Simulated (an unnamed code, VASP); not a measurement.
# Two plane-wave programs on Ca2S3

```
CELL_PARAMETERS angstrom
4.89838 0.00000 0.00000
-2.44919 4.24212 0.00000
0.00000 0.00000 5.72985
ATOMIC_POSITIONS crystal
Ca 0.33333 0.66667 0.22093
Ca 0.66667 0.33333 0.77907
S 0.00000 0.00000 0.00000
S 0.33333 0.66667 0.71186
S 0.66667 0.33333 0.28814
```

Alike in both runs: functional PBE; k mesh 6 × 6 × 4; occupations gaussian, width 0.1 eV; no spin polarisation.

The unnamed code relaxed the structure, and its values are those at the end. VASP's run is a single point on that final structure, the one shown.

```csv
,VASP,unnamed code
version,VASP 6.6.1,unnamed code
potentials or method,"VASP PAW PBE potentials, release 64 (Ca_sv, S)","scalar-relativistic, plane waves, PAW"
plane-wave cutoff (eV),520,420
valence electrons in the cell,38,38
```

|  | VASP | unnamed code | unnamed code less VASP |
| --- | --- | --- | --- |
| gap on the k mesh at the Fermi level (eV) | none | none | - |
| pressure (GPa) | 0.0 | 0.0 | -0.10 |
| rms of the force components (eV/Å) | 0.008 | 0.008 | +0.0002 |

A gap of «none» marks a metal or a gap that the smearing closes. The functional is the same, so the differences come from potentials, cutoffs and numerics.

Cost of the runs:

- unnamed code: 25 s of wall time on 1 thread of an Intel Xeon 6975P-C (Granite Rapids), started by `dft run input.yaml --threads 1 --pin off --max-ram 2560MiB --backend cpu --events-out ev --progress --plain --runs-dir out`.

Each run was timed once on a shared host, so it is rough. The unnamed code's time covers its whole relaxation, of 11 steps. The unnamed code was a development build.
